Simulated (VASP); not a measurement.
Wanted: the native input for a VASP 6.6.1 run.

```
Task                   : single point
Functional             : PBE
Potentials or basis    : VASP PAW PBE potentials, release 64 (Cd, S)
Cutoff                 : 500 eV
k mesh                 : 6 × 6 × 6
Occupations            : gaussian, width 0.01 eV
Spin                   : no spin polarisation
Dipole correction      : no
Further INCAR settings : ALGO = Normal; EDIFF = 1e-06; NBANDS = 16
```

The structure of CdS lies in POSCAR:

```
CdS
1.0
    0.0000000000      2.8314411818      2.8314411818
    2.8314411818      0.0000000000      2.8314411818
    2.8314411818      2.8314411818      0.0000000000
Cd S
1 1
Direct
    0.0000000000      0.0000000000      0.0000000000
    0.2500000000      0.2500000000      0.2500000000
```

The input as run:

INCAR

```
SYSTEM = CdS
PREC = Accurate ; ENCUT = 500
EDIFF = 1E-6 ; ISMEAR = 0
SIGMA = 0.01 ; LREAL = .FALSE.
LASPH = .TRUE. ; NELM = 120
ALGO = Normal ; ISIF = 2
LWAVE = .FALSE. ; LCHARG = .FALSE.
GGA = PE ; NBANDS = 16
GGA_COMPAT = .FALSE.
```

KPOINTS

```
regular mesh
0
G
  6 6 6
  0 0 0
```

Potentials or basis: VASP PAW PBE potentials, release 64 (Cd, S).

Command:

```console
$ cat potpaw_PBE.64/Cd/POTCAR potpaw_PBE.64/S/POTCAR > POTCAR
$ mpirun -np 1 vasp_std > vasp.out
```

Results of the run:

```yaml
Pressure: 10.5 GPa
Band_gap_on_the_k_mesh: 1.34 eV
```

Caveat: the cell stands under pressure.

Run time: 12 s on 1 thread of Intel Xeon 8481C (shared host), peak memory 0.17 GiB.
